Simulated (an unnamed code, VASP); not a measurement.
# GaAs: VASP beside the unnamed code

The input POSCAR:

```
GaAs
1.0
    0.0000000000      2.6958900000      2.6958900000
    2.6958900000      0.0000000000      2.6958900000
    2.6958900000      2.6958900000      0.0000000000
Ga As
1 1
Direct
    0.0000000000      0.0000000000      0.0000000000
    0.5000000000      0.5000000000      0.5000000000
```

The input INCAR.step1:

```
SYSTEM = GaAs
  PREC = Accurate
  ENCUT = 510
  EDIFF = 1E-5
  ISMEAR = -1
  SIGMA = 0.05
  LREAL = .FALSE.
  LASPH = .TRUE.
  NELM = 300
  ALGO = All
  ISIF = 2
  LWAVE = .TRUE.
  LCHARG = .FALSE.
  NBANDS = 16
  GGA = PE
  GGA_COMPAT = .FALSE.
  ISEARCH = 1
  KPAR = 4
```

File INCAR.step2:

```
SYSTEM = GaAs
  PREC = Accurate
  ENCUT = 510
  EDIFF = 1E-6
  ISMEAR = -1
  SIGMA = 0.05
  LREAL = .FALSE.
  LASPH = .TRUE.
  NELM = 300
  ALGO = All
  ISIF = 2
  LWAVE = .FALSE.
  LCHARG = .FALSE.
  METAGGA = R2SCAN
  LHFCALC = .TRUE.
  AEXX = 0.1
  LMIXTAU = .TRUE.
  PRECFOCK = Normal
  NBANDS = 16
  ISTART = 1
  GGA_COMPAT = .FALSE.
  ISEARCH = 1
  KPAR = 4
```

File KPOINTS:

```
regular mesh
0
G
  5 5 5
  0 0 0
```

The input input:

```
crystal:
  lattice:
    - [0.0, 2.69589, 2.69589]
    - [2.69589, 0.0, 2.69589]
    - [2.69589, 2.69589, 0.0]
  atoms:
    - { symbol: Ga, position: [0.0, 0.0, 0.0] }
    - { symbol: As, position: [0.5, 0.5, 0.5] }
hamiltonian:
  xc: r2scanh
  pseudopotentials: { kind: paw }
kpoints:
  mp_grid: { grid: [5, 5, 5] }
scf:
  occupations: { method: fermi_dirac, width: 0.05 }
output:
  forces: true
  stress: true
  eigenvalues: true
  write_density: true
  write_potential: true
  elf: true
  volumetric_format: npy
```

Alike in both runs: task single point; functional r2SCANh; k mesh 5 × 5 × 5; occupations fermi-dirac, width 0.05 eV; no spin polarisation.

```csv
,VASP,unnamed code
version,VASP 6.6.1,unnamed code
potentials or method,"VASP PAW PBE potentials, release 64 (Ga_d, As)",unnamed-code PAW
plane-wave cutoff (eV),510,500
valence electrons in the cell,18,28
```

The unnamed code gave:

| Item | Value |
| --- | --- |
| gap on the k mesh at the Fermi level (eV) | none |
| pressure (GPa) | -3.4 |

What did VASP give for the same quantities?

gap on the k mesh at the Fermi level (eV): none; pressure (GPa): -3.5.

VASP's potentials were made for PBE, not for r2SCANh. A gap of «none» marks a metal or a gap that the smearing closes. VASP's potentials hold 18 valence electrons a cell and the unnamed code's 28, so a difference there can come from the potentials and not from the codes.

The k mesh is coarse, so the values compare programs but aren't converged.

How long it took:

|  | VASP | unnamed code |
| --- | --- | --- |
| wall time | not given | 14 s |
| run on | 4 cores (one MPI rank each) | 2 threads |
| processor | AMD EPYC 9R45 (Zen 5) | AMD EPYC 7R13 (Zen 3) |
| GPUs | none | 1 NVIDIA H100 GPU |
| launch command | `mpirun -np 4 vasp_std > vasp.out` | not recorded |

Each time is that of a single run on a host shared with other jobs, which can slow it. A run may also have computed things that aren't shown. The unnamed code was a development build. These times show the scale of the cost.
